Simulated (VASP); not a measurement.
# Si16C16Cl (a cell with a defect) in VASP: single point with PBE

Aim: the single point of Si16C16Cl (a cell with a defect) with PBE.

Everything below comes from runs of VASP 6.6.1. Logs are shortened: lines on timing, memory, paths and dates and some standing lists are left out, and cuts for length are marked.

## (1) The cell of the first run

The cell holds a defect, 33 atoms: a = 6.188 Å, b = 6.188 Å, c = 10.129 Å, α = 90.00°, β = 90.00°, γ = 120.00°.

## (2) Single point, PBE

Input file INCAR:

```
SYSTEM = Si16C16Cl
PREC = Accurate
ENCUT = 520
EDIFF = 1E-6
ISMEAR = -1
SIGMA = 0.01
LREAL = Auto
LASPH = .True.
NELM = 120
ALGO = Normal
ISIF = 2
LWAVE = .False.
LCHARG = .False.
GGA = PE
NELECT = 136.0
NBANDS = 90
GGA_COMPAT = .False.
```

Input file KPOINTS:

```
regular mesh
0
Gamma
  1 1 1
  0 0 0
```

Input file POSCAR:

```
Si16C16Cl
1.0
    6.1879230300      0.0000000600      0.0000000000
   -3.0939615600      5.3588985100      0.0000000000
    0.0000000000      0.0000000000     10.1287833600
Si C Cl
16 16 1
Direct
    0.3404221975      0.1657607394      0.9461023757
    0.1706538725      0.3373471221      0.4386509062
    0.0135806851      0.0090738795      0.6865941104
    0.0072183741      0.0040209755      0.1933775193
    0.3302610425      0.6619632698      0.9463844432
    0.1716670181      0.8372545181      0.4365672404
    0.0006173397      0.5093722142      0.6691511467
    0.0042246916      0.5039526303      0.1964239859
    0.8458428199      0.1784127741      0.9486909393
    0.6711437677      0.3363241450      0.4374124554
    0.5027297213      0.0037763301      0.6856424659
    0.5028015060      0.0046694241      0.1958920365
    0.8389880905      0.6672835739      0.9433120110
    0.6717595370      0.8357564435      0.4408529476
    0.4988137595      0.4935973251      0.6875870233
    0.5035410426      0.5003789426      0.1930116314
    0.3416794326      0.1650301788      0.7570827342
    0.1713534004      0.3366960554      0.2520904939
    0.0084189706      0.0042253085      0.4993258144
    0.0121406854      0.0048771215      0.0082996148
    0.3112933025      0.6518190212      0.7322045241
    0.1710924515      0.8378639717      0.2521482501
    0.0036468915      0.5062049589      0.4847501250
    0.0041139103      0.5041347573      0.0082375145
    0.8547044735      0.1971787573      0.7271618652
    0.6702486317      0.3368137979      0.2525073258
    0.5034732500      0.0033454580      0.4978994832
    0.5016271910      0.0056463040      0.0139471835
    0.8418403162      0.6662953110      0.7437806430
    0.6715099175      0.8358357508      0.2526154336
    0.5033549463      0.4992316919      0.5003130998
    0.5017330412      0.4943627809      0.0074755276
   -0.3454730299     -0.1386654324      0.8317729485
```

Potentials or basis: VASP PAW PBE potentials, release 64 (Si, C, Cl).

Run with:

```
> cat potpaw_PBE.64/Si/POTCAR potpaw_PBE.64/C/POTCAR potpaw_PBE.64/Cl/POTCAR > POTCAR
> mpirun -np 1 vasp_gam > vasp.out
```

OUTCAR:

```text
SYSTEM = Si16C16Cl
   PREC = Accurate
   ENCUT = 520
   EDIFF = 1E-6
   ISMEAR = -1
   LREAL = Auto
   LASPH = .True.
   NELM = 120
   ISIF = 2
   GGA = PE
   NELECT = 136.0

 ion  position               nearest neighbor table
   1  0.340  0.166  0.946-  28 1.85  32 1.87  20 1.87  17 1.91  12 3.07   4 3.08  16 3.08   5 3.09
                             9 3.09  13 3.09  13 3.09   9 3.10   5 3.10
   2  0.171  0.337  0.439-  23 1.86  19 1.89  31 1.89  18 1.89   7 2.97   8 3.03   4 3.06  16 3.06
                             3 3.07  15 3.07  10 3.09   6 3.09  14 3.09  14 3.10   6 3.10  10 3.10
   3  0.014  0.009  0.687-  19 1.90  17 1.90  25 1.91  29 1.93  33 2.43  15 3.00  11 3.04   7 3.06
                             2 3.07   6 3.09  14 3.09   7 3.14  11 3.14
   4  0.007  0.004  0.193-  22 1.87  20 1.87  18 1.88  30 1.90   6 3.04   2 3.06   9 3.06  12 3.06
                            16 3.07   1 3.08  14 3.08   8 3.09   8 3.10  13 3.11  16 3.12  12 3.12
   5  0.330  0.662  0.946-  24 1.86  32 1.92  28 1.96  33 2.10  21 2.17   9 2.99  13 3.06  16 3.08
                             8 3.08   1 3.09   1 3.10  12 3.12  13 3.13
   6  0.172  0.837  0.437-  23 1.84  22 1.87  19 1.88  27 1.88   7 2.94  12 3.02   8 3.02   4 3.04
                            11 3.08   3 3.09  14 3.09  10 3.09   2 3.09   2 3.10  10 3.10  14 3.10
   7  0.001  0.509  0.669-  25 1.77  21 1.78  29 1.85  23 1.87  10 2.94   6 2.94   2 2.97   3 3.06
                            15 3.06  11 3.09  11 3.11  15 3.14   3 3.14
   8  0.004  0.504  0.196-  22 1.88  26 1.88  18 1.88  24 1.91   6 3.02  10 3.02   2 3.03   9 3.06
                             5 3.08   4 3.09  16 3.09  12 3.09  12 3.10  16 3.10   4 3.10  13 3.11
   9  0.846  0.178  0.949-  24 1.85  20 1.92  28 1.96  33 2.08  25 2.25   5 2.99  13 3.05   8 3.06
                             4 3.06   1 3.09   1 3.10  12 3.11  13 3.14
  10  0.671  0.336  0.437-  23 1.85  26 1.87  31 1.88  27 1.89   7 2.94  12 3.02   8 3.02  16 3.05
                            11 3.08   2 3.09  14 3.09  15 3.09   6 3.09   6 3.10  14 3.10   2 3.10
  11  0.503  0.004  0.686-  17 1.87  27 1.90  25 1.94  21 1.95  33 2.16  15 3.04   3 3.04  14 3.07
                            10 3.08   6 3.08   7 3.09   7 3.11   3 3.14  15 3.14
  12  0.503  0.005  0.196-  28 1.84  22 1.87  26 1.87  30 1.90   6 3.02  10 3.02   4 3.06  16 3.07
                             1 3.07  14 3.07   8 3.09   8 3.10   9 3.11  16 3.12   4 3.12   5 3.12
  13  0.839  0.667  0.943-  24 1.88  32 1.92  20 1.93  29 2.02  33 2.32   9 3.05   5 3.06   1 3.09
                             1 3.09  16 3.10   4 3.11   8 3.11   5 3.13   9 3.14
  14  0.672  0.836  0.441-  27 1.89  19 1.90  31 1.90  30 1.91  11 3.07  12 3.07   4 3.08  16 3.09
                            10 3.09   6 3.09   3 3.09   2 3.09   2 3.10   6 3.10  10 3.10  15 3.10
  15  0.499  0.494  0.688-  17 1.90  31 1.90  21 1.91  29 1.92  33 2.46   3 3.00  11 3.04   7 3.06
                             2 3.07  10 3.09  14 3.10   7 3.14  11 3.14
  16  0.504  0.500  0.193-  26 1.87  18 1.88  32 1.88  30 1.90  10 3.05   2 3.06  12 3.07   4 3.07
                             5 3.08   1 3.08  14 3.09   8 3.09   8 3.10  13 3.10   4 3.12  12 3.12
  17  0.342  0.165  0.757-  11 1.87  15 1.90   3 1.90   1 1.91
  18  0.171  0.337  0.252-  16 1.88   8 1.88   4 1.88   2 1.89
  19  0.008  0.004  0.499-   6 1.88   2 1.89   3 1.90  14 1.90
  20  0.012  0.005  0.008-   1 1.87   4 1.87   9 1.92  13 1.93
  21  0.311  0.652  0.732-   7 1.78  15 1.91  11 1.95  33 2.11   5 2.17
[... 211 lines left out ...]
  Thomas-Fermi vector in A             =   2.346667
   LORBIT       =      0    0 simple, 1 ext, 2 COOP (PROOUT), +10 PAW based schemes
   GGA     = PE    functional components
   LHFCALC =     F    Hartree Fock is set to
   AEXX    =    0.0000 exact exchange contribution
   IVDW    =     0    specifies the selected vdW correction
   LEPSILON=     F    determine dielectric tensor
   LRPA    =     F    only Hartree local field effects (RPA)
 non-spin polarized calculation
  energy-cutoff  :      520.00
  volume of cell :      335.88
 maximum number of plane-waves:      4519
 NGX is ok and might be reduce to    48

 number of electron     136.0000000 magnetization

 Free energy of the ion-electron system (eV)
  ---------------------------------------------------
  ext. energy  EPLUGINS =         0.00000000
  ---------------------------------------------------
  free energy    TOTEN  =      -203.41379733 eV

  energy without entropy =     -203.41379733  energy(sigma->0) =     -203.41379733

 E-fermi :   9.5357     XC(G=0): -11.4634

 val. band max:        9.2670677693   @ k =   0.0000   0.0000   0.0000
 cond. band min:      10.6576480524   @ k =   0.0000   0.0000   0.0000
 fundamental gap:      1.3905802831
 Fermi energy:         9.5357109630

 k-point     1 :       0.0000    0.0000    0.0000
  band No.  band energies     occupation
      1     -10.7243      2.00000
      2      -6.6696      2.00000
      3      -5.8668      2.00000
      4      -4.7592      2.00000
      5      -3.9355      2.00000
      6      -3.7852      2.00000
[... 72 lines left out ...]
     79      12.9336      0.00000
     80      13.1345      0.00000
 [bands above 80 left out]

------------------------ aborting loop because EDIFF is reached ----------------------------------------

  FORCE on cell =-STRESS in cart. coord.  units (eV):
  Direction    XX          YY          ZZ          XY          YZ          ZX
  --------------------------------------------------------------------------------------
  -------------------------------------------------------------------------------------
  Total       50.4325191     57.8587092     27.8150080      5.0452172     -1.0830860      1.0737933
  in kB      240.5711389    275.9952471    132.6820129     24.0664887     -5.1664924      5.1221650
  external PRESSURE =     216.4161330 kB  Pullay stress =       0.0000000 kB

 VOLUME and BASIS-vectors are now :
 -----------------------------------------------------------------------------
  energy-cutoff  :      520.00
  volume of cell :      335.88
      direct lattice vectors                 reciprocal lattice vectors
     6.187923030  0.000000060  0.000000000     0.161605112  0.093302757  0.000000000
    -3.093961560  5.358898510  0.000000000    -0.000000002  0.186605511  0.000000000
     0.000000000  0.000000000 10.128783360     0.000000000  0.000000000  0.098728541

 POSITION                                       TOTAL-FORCE (eV/Angst)
 -----------------------------------------------------------------------------------
      1.59365      0.88829      9.58287        -0.001936      0.010454      0.010914
      0.01225      1.80781      4.44300        -0.002528      0.006355      0.002389
      0.05596      0.04863      6.95436         0.014297      0.008492     -0.002195
      0.03223      0.02155      1.95868        -0.001000     -0.000691     -0.001296
     -0.00446      3.54739      9.58572         0.002234     -0.003099      0.009008
     -1.52817      4.48676      4.42190         0.003840     -0.006107      0.005317
[... 25 lines left out ...]
      1.57515      2.64924      0.07572        -0.000710      0.010291     -0.021003
      1.38523      4.61580      8.42485        -0.016118     -0.014268      0.084886
 -----------------------------------------------------------------------------------
    total drift:                               -0.064718     -0.065597     -0.019208

  FREE ENERGIE OF THE ION-ELECTRON SYSTEM (eV)
  ---------------------------------------------------
  free  energy   TOTEN  =      -203.4137973274 eV

  energy  without entropy=     -203.4137973274  energy(sigma->0) =     -203.41379733
```

Run time: 86 s. Hardware: 1 thread of Intel Xeon 8481C, shared host; peak memory 0.4 GiB.

What came out:

```
Free energy   : -203.4138 eV
Largest force : 0.088 eV/Å
```

Forces in eV/Å, atoms in the order of the input:
```
Si  -0.002  0.010  0.011
Si  -0.003  0.006  0.002
Si   0.014  0.008 -0.002
Si  -0.001 -0.001 -0.001
Si   0.002 -0.003  0.009
Si   0.004 -0.006  0.005
Si   0.005  0.008  0.011
Si  -0.001  0.002 -0.005
Si   0.002  0.007  0.007
Si   0.004  0.003 -0.005
Si  -0.002 -0.007  0.001
Si   0.000  0.005 -0.005
Si   0.009 -0.011  0.016
Si  -0.002  0.000  0.002
Si  -0.005 -0.005  0.009
Si   0.003  0.004 -0.004
C    0.001 -0.002 -0.001
C   -0.005 -0.009 -0.012
C    0.001 -0.003 -0.002
C   -0.002  0.005 -0.024
C   -0.002  0.013 -0.033
C    0.001 -0.003 -0.005
C   -0.006 -0.010  0.007
C    0.002 -0.005  0.001
C    0.015  0.017 -0.008
C   -0.006 -0.011 -0.009
C   -0.009  0.001  0.008
C    0.008 -0.009 -0.022
C   -0.006 -0.002 -0.004
C   -0.005  0.001 -0.009
C    0.001  0.000 -0.003
C   -0.001  0.010 -0.021
Cl  -0.016 -0.014  0.085
```

Caveat: the k points lie up to 1.17 Å⁻¹ apart, too coarse for converged energies, forces and pressures; the cell carries a net charge on a neutralising background, which shifts energy and pressure; the cell is charged against a uniform background, so pressure and absolute levels hang on convention.
